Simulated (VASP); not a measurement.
Wanted: the native input for a VASP 6.6.1 run.

| Property | Result |
| --- | --- |
| Task | single point |
| Functional | PBE |
| Potentials or basis | VASP PAW PBE potentials, release 64 (Fr_sv, Cl) |
| Cutoff | 500 eV |
| k mesh | 6 × 6 × 6 |
| Occupations | gaussian, width 0.05 eV |
| Spin | no spin polarisation |
| Dipole correction | no |
| Further INCAR settings | ALGO = Normal; EDIFF = 1e-06; NBANDS = 15 |

The structure of FrCl lies in POSCAR:

```
FrCl
1.0
    4.2930525425      0.0000000000      0.0000000000
    0.0000000000      4.2930525425      0.0000000000
    0.0000000000      0.0000000000      4.2930525425
Fr Cl
1 1
Direct
    0.0000000000      0.0000000000      0.0000000000
    0.5000000000      0.5000000000      0.5000000000
```

The input as run:

INCAR

```
SYSTEM = FrCl
  PREC = Accurate
  ENCUT = 500
  EDIFF = 1E-6
  ISMEAR = 0
  SIGMA = 0.05
  LREAL = .FALSE.
  LASPH = .TRUE.
  NELM = 120
  ALGO = Normal
  ISIF = 2
  LWAVE = .FALSE.
  LCHARG = .FALSE.
  GGA = PE
  NBANDS = 15
  GGA_COMPAT = .FALSE.
```

KPOINTS

```
Automatic mesh
0
G
  6 6 6
  0 0 0
```

Potentials or basis: VASP PAW PBE potentials, release 64 (Fr_sv, Cl).

The run is started by

```console
$ cat potpaw_PBE.64/Fr_sv/POTCAR potpaw_PBE.64/Cl/POTCAR > POTCAR
$ mpirun -np 1 vasp_std > vasp.out
```

It gave:

```
Pressure               : 0.0 GPa
Band gap on the k mesh : 4.34 eV
```

Caveat: spin-orbit coupling is left out, which moves the levels of the heavy elements.

Wall time 23 s on 1 thread of Intel Xeon 8259CL (shared host), peak memory 0.19 GiB.
